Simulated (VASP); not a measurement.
# SnTe (F-43m) in VASP: single point with LDA

Aim: the single point of SnTe with LDA.

Program: VASP 6.6.1. These are calculated values, not measurements. Logs are shortened: lines on timing, memory, paths and dates and some standing lists are left out, and cuts for length are marked.

### Step 1. The cell of the first run

The structure is cubic, space group F-43m (No. 216). The conventional cell has a = 7.222 Å, b = 7.222 Å, c = 7.222 Å, α = 90.00°, β = 90.00°, γ = 90.00°. Within 4.1 Å of Sn (site symmetry -43m) lie 4 Te at 3.13 Å. Within 4.1 Å of Te (site symmetry -43m) lie 4 Sn at 3.13 Å.

### Step 2. Single point, LDA

INCAR

```
SYSTEM = SnTe
PREC = Accurate
ENCUT = 500
EDIFF = 1E-6
ISMEAR = 0
SIGMA = 0.01
LREAL = .False.
LASPH = .True.
NELM = 120
ALGO = Normal
ISIF = 2
LWAVE = .False.
LCHARG = .False.
NBANDS = 17
GGA_COMPAT = .False.
```

KPOINTS

```
Automatic mesh
0
Gamma
  4 4 4
  0 0 0
```

POSCAR

```
SnTe
1.0
    0.0000000000      3.6111460000      3.6111460000
    3.6111460000      0.0000000000      3.6111460000
    3.6111460000      3.6111460000      0.0000000000
Sn Te
1 1
Direct
    0.0000000000      0.0000000000      0.0000000000
    0.7500000000      0.7500000000      0.7500000000
```

Potentials or basis: VASP PAW LDA potentials, release 64 (Sn_d, Te).

Command:

```console
$ cat potpaw_LDA.64/Sn_d/POTCAR potpaw_LDA.64/Te/POTCAR > POTCAR
$ mpirun -np 1 vasp_std > vasp.out
```

OUTCAR:

```text
SYSTEM = SnTe
   PREC = Accurate
   ENCUT = 500
   EDIFF = 1E-6
   ISMEAR = 0
   LREAL = .False.
   LASPH = .True.
   NELM = 120
   ISIF = 2

 ion  position               nearest neighbor table
   1  0.000  0.000  0.000-   2 3.13   2 3.13   2 3.13   2 3.13
   2  0.750  0.750  0.750-   1 3.13   1 3.13   1 3.13   1 3.13

  LATTYP: Found a face centered cubic cell.
 ALAT       =     7.2222920000

  Lattice vectors:

 A1 = (   0.0000000000,   3.6111460000,   3.6111460000)
 A2 = (   3.6111460000,   0.0000000000,   3.6111460000)
 A3 = (   3.6111460000,   3.6111460000,   0.0000000000)

Analysis of symmetry for initial positions (statically):
=====================================================================
 Subroutine PRICEL returns:
 Original cell was already a primitive cell.

 Routine SETGRP: Setting up the symmetry group for a
 face centered cubic supercell.

 Subroutine GETGRP returns: Found 24 space group operations
 (whereof 24 operations were pure point group operations)
 out of a pool of 48 trial point group operations.

The static configuration has the point symmetry T_d .

Analysis of symmetry for dynamics (positions and initial velocities):
=====================================================================
 Subroutine PRICEL returns:
 Original cell was already a primitive cell.

 Routine SETGRP: Setting up the symmetry group for a
 face centered cubic supercell.

 Subroutine GETGRP returns: Found 24 space group operations
 (whereof 24 operations were pure point group operations)
 out of a pool of 48 trial point group operations.

The dynamic configuration has the point symmetry T_d .

 Subroutine INISYM returns: Found 24 space group operations
 (whereof 24 operations are pure point group operations),
 and found     1 'primitive' translations

----------------------------------------------------------------------------------------

                                     Primitive cell

  volume of cell :      94.1814

  direct lattice vectors                    reciprocal lattice vectors
     0.000000000  3.611146000  3.611146000    -0.138460201  0.138460201  0.138460201
     3.611146000  0.000000000  3.611146000     0.138460201 -0.138460201  0.138460201
     3.611146000  3.611146000  0.000000000     0.138460201  0.138460201 -0.138460201

  length of vectors
     5.106931649  5.106931649  5.106931649     0.239820102  0.239820102  0.239820102

  position of ions in fractional coordinates (direct lattice)
     0.000000000  0.000000000  0.000000000
     0.750000000  0.750000000  0.750000000

  ion indices of the primitive-cell ions
   primitive index   ion index
                 1           1
                 2           2

----------------------------------------------------------------------------------------

 KPOINTS: Automatic mesh

Automatic generation of k-mesh.
 Grid dimensions read from file:
 generate k-points for:    4    4    4

 Generating k-lattice:

  Cartesian coordinates                     Fractional coordinates (reciprocal lattice)
    -0.034615050  0.034615050  0.034615050     0.250000000  0.000000000  0.000000000
     0.034615050 -0.034615050  0.034615050     0.000000000  0.250000000  0.000000000
     0.034615050  0.034615050 -0.034615050     0.000000000  0.000000000  0.250000000

  Length of vectors
     0.059955026  0.059955026  0.059955026

  Shift w.r.t. Gamma in fractional coordinates (k-lattice)
     0.000000000  0.000000000  0.000000000

 Subroutine IBZKPT returns following result:
 ===========================================

 Found      8 irreducible k-points:

 Following reciprocal coordinates:
            Coordinates               Weight
  0.000000  0.000000  0.000000      1.000000
  0.250000  0.000000  0.000000      8.000000
  0.500000  0.000000  0.000000      4.000000
  0.250000  0.250000  0.000000      6.000000
  0.500000  0.250000  0.000000     24.000000
 -0.250000  0.250000  0.000000     12.000000
  0.500000  0.500000  0.000000      3.000000
 -0.250000  0.500000  0.250000      6.000000
   k-points           NKPTS =      8   k-points in BZ     NKDIM =      8   number of bands    NBANDS=     17
   number of dos      NEDOS =    301   number of ions     NIONS =      2
   total plane-waves  NPLWV =  64000
   dimension x,y,z NGX =    40 NGY =   40 NGZ =   40
   dimension x,y,z NGXF=    80 NGYF=   80 NGZF=   80
   ions per type =               1   1
   NGX,Y,Z   is equivalent  to a cutoff of  13.02, 13.02, 13.02 a.u.
   NGXF,Y,Z  is equivalent  to a cutoff of  26.04, 26.04, 26.04 a.u.
 SYSTEM =  SnTe
   PREC   = accura    normal or accurate (medium, high low for compatibility)
   ISTART =      0    job   : 0-new  1-cont  2-samecut
   ICHARG =      2    charge: 1-file 2-atom 10-const
   ISPIN  =      1    spin polarized calculation?
   LNONCOLLINEAR =      F non collinear calculations
   LSORBIT =      F    spin-orbit coupling
   LASPH  =      T    aspherical Exc in radial PAW
   ENCUT  =  500.0 eV  36.75 Ry    6.06 a.u.   9.31  9.31  9.31*2*pi/ulx,y,z
   NELM   =    120;   NELMIN=  2; NELMDL= -5     # of ELM steps
   EDIFF  = 0.1E-05   stopping-criterion for ELM
   LREAL  =      F    real-space projection
   EDIFFG = 0.1E-04   stopping-criterion for IOM
   NSW    =      0    number of steps for IOM
   IBRION =     -1    ionic relax: 0-MD 1-quasi-New 2-CG
   NFREE  =      0    steps in history (QN), initial steepest desc. (CG)
   ISIF   =      2    stress and relaxation
   ISYM   =      2    0-nonsym 1-usesym 2-fastsym
   POTIM  = 0.5000    time-step for ionic-motion
   TEBEG  =    0.0;   TEEND  =   0.0 temperature during run
   PSTRESS=    0.0 pullay stress
   NELECT =      20.0000    total number of electrons
   NUPDOWN=      -1.0000    fix difference up-down
   EMIN   =  10.00;   EMAX   =-10.00  energy-range for DOS
   EFERMI =   0.00;   METHOD = LEGACY
   ISMEAR =     0;   SIGMA  =   0.01  broadening in eV -4-tet -1-fermi 0-gaus
   EFERMI_NEDOS =   21; number of points for ismear=-14 and -15
   IALGO  =     38    algorithm
   IMIX   =      4    mixing-type and parameters
     AMIX     =   0.40;   BMIX     =  1.00
     AMIX_MAG =   1.60;   BMIX_MAG =  1.00
  volume/ion in A,a.u.               =      47.09       317.78
  Fermi-wavevector in a.u.,A,eV,Ry     =   0.976704  1.845704 12.979296  0.953951
  Thomas-Fermi vector in A             =   2.107344
   LORBIT       =      0    0 simple, 1 ext, 2 COOP (PROOUT), +10 PAW based schemes
   GGA     = CA    functional components
   LHFCALC =     F    Hartree Fock is set to
   AEXX    =    0.0000 exact exchange contribution
   IVDW    =     0    specifies the selected vdW correction
   LEPSILON=     F    determine dielectric tensor
   LRPA    =     F    only Hartree local field effects (RPA)
 non-spin polarized calculation
 Gauss-broadening in eV      SIGMA  =   0.01
  energy-cutoff  :      500.00
  volume of cell :       94.18
 maximum number of plane-waves:      2421
 NGX is ok and might be reduce to    40
   NGX = 19   NGY = 19   NGZ = 19

 number of electron      19.9999999 magnetization

 Free energy of the ion-electron system (eV)
  ---------------------------------------------------
  ext. energy  EPLUGINS =         0.00000000
  ---------------------------------------------------
  free energy    TOTEN  =        -8.00551461 eV

  energy without entropy =       -8.00498808  energy(sigma->0) =       -8.00525134

 E-fermi :   2.9303     XC(G=0):  -7.8136

 val. band max:        2.9227992428   @ k =  -0.2500   0.5000   0.2500
 cond. band min:       2.9342812558   @ k =   0.5000   0.5000   0.0000
 fundamental gap:      0.0114820130
 Fermi energy:         2.9303185977

 k-point     1 :       0.0000    0.0000    0.0000
  band No.  band energies     occupation
      1     -18.7865      2.00000
      2     -18.7865      2.00000
      3     -18.7865      2.00000
      4     -18.7760      2.00000
      5     -18.7760      2.00000
      6      -8.6595      2.00000
[... 9 lines left out ...]
     16       9.3575      0.00000
     17      10.3979      0.00000

 k-point     2 :       0.2500    0.0000    0.0000
  band No.  band energies     occupation
      1     -18.7871      2.00000
      2     -18.7857      2.00000
      3     -18.7857      2.00000
      4     -18.7760      2.00000
      5     -18.7760      2.00000
      6      -8.4207      2.00000
[... 9 lines left out ...]
     16       8.7403      0.00000
     17       9.9058      0.00000

 k-point     3 :       0.5000    0.0000    0.0000
  band No.  band energies     occupation
      1     -18.7878      2.00000
      2     -18.7851      2.00000
      3     -18.7851      2.00000
      4     -18.7759      2.00000
      5     -18.7759      2.00000
      6      -8.1246      2.00000
[... 9 lines left out ...]
     16       9.7444      0.00000
     17       9.7444      0.00000

 k-point     4 :       0.2500    0.2500    0.0000
  band No.  band energies     occupation
      1     -18.7882      2.00000
      2     -18.7850      2.00000
      3     -18.7850      2.00000
      4     -18.7764      2.00000
      5     -18.7756      2.00000
      6      -8.3355      2.00000
[... 9 lines left out ...]
     16       9.9615      0.00000
     17      11.6659      0.00000

 k-point     5 :       0.5000    0.2500    0.0000
  band No.  band energies     occupation
      1     -18.7887      2.00000
      2     -18.7845      2.00000
      3     -18.7843      2.00000
      4     -18.7763      2.00000
      5     -18.7755      2.00000
      6      -8.0241      2.00000
[... 9 lines left out ...]
     16      10.0219      0.00000
     17      10.8441      0.00000

 k-point     6 :      -0.2500    0.2500    0.0000
  band No.  band energies     occupation
      1     -18.7879      2.00000
      2     -18.7850      2.00000
      3     -18.7849      2.00000
      4     -18.7760      2.00000
      5     -18.7759      2.00000
      6      -8.1337      2.00000
[... 9 lines left out ...]
     16       9.6244      0.00000
     17      10.9103      0.00000

 k-point     7 :       0.5000    0.5000    0.0000
  band No.  band energies     occupation
      1     -18.7899      2.00000
      2     -18.7836      2.00000
      3     -18.7836      2.00000
      4     -18.7768      2.00000
      5     -18.7752      2.00000
      6      -7.9084      2.00000
[... 9 lines left out ...]
     16      11.0471      0.00000
     17      11.0471      0.00000

 k-point     8 :      -0.2500    0.5000    0.2500
  band No.  band energies     occupation
      1     -18.7888      2.00000
      2     -18.7848      2.00000
      3     -18.7836      2.00000
      4     -18.7764      2.00000
      5     -18.7756      2.00000
      6      -7.9053      2.00000
[... 9 lines left out ...]
     16      10.7226      0.00000
     17      10.7469      0.00000

------------------------ aborting loop because EDIFF is reached ----------------------------------------

  FORCE on cell =-STRESS in cart. coord.  units (eV):
  Direction    XX          YY          ZZ          XY          YZ          ZX
  --------------------------------------------------------------------------------------
  -------------------------------------------------------------------------------------
  Total       -1.3889655     -1.3889655     -1.3889655      0.0000000      0.0000000      0.0000000
  in kB      -23.6285403    -23.6285403    -23.6285403      0.0000000      0.0000000      0.0000000
  external PRESSURE =     -23.6285403 kB  Pullay stress =       0.0000000 kB

 VOLUME and BASIS-vectors are now :
 -----------------------------------------------------------------------------
  energy-cutoff  :      500.00
  volume of cell :       94.18
      direct lattice vectors                 reciprocal lattice vectors
     0.000000000  3.611146000  3.611146000    -0.138460201  0.138460201  0.138460201
     3.611146000  0.000000000  3.611146000     0.138460201 -0.138460201  0.138460201
     3.611146000  3.611146000  0.000000000     0.138460201  0.138460201 -0.138460201

 POSITION                                       TOTAL-FORCE (eV/Angst)
 -----------------------------------------------------------------------------------
      0.00000      0.00000      0.00000        -0.000000     -0.000000     -0.000000
      5.41672      5.41672      5.41672         0.000000      0.000000      0.000000
 -----------------------------------------------------------------------------------
    total drift:                                0.000000      0.000000      0.000000

  FREE ENERGIE OF THE ION-ELECTRON SYSTEM (eV)
  ---------------------------------------------------
  free  energy   TOTEN  =        -8.0055146079 eV

  energy  without entropy=       -8.0049880764  energy(sigma->0) =       -8.00525134
```

Run time: 7.4 s. Hardware: 1 thread of Intel Xeon Platinum 8559C (Emerald Rapids), shared host; peak memory 0.19 GiB.

What came out:

```
Free energy            : -8.0055 eV
Pressure               : -2.4 GPa
Band gap on the k mesh : 0.01 eV, indirect (least direct gap 0.73 eV)
```

Caveat: spin-orbit coupling is left out, which moves the levels of the heavy elements.
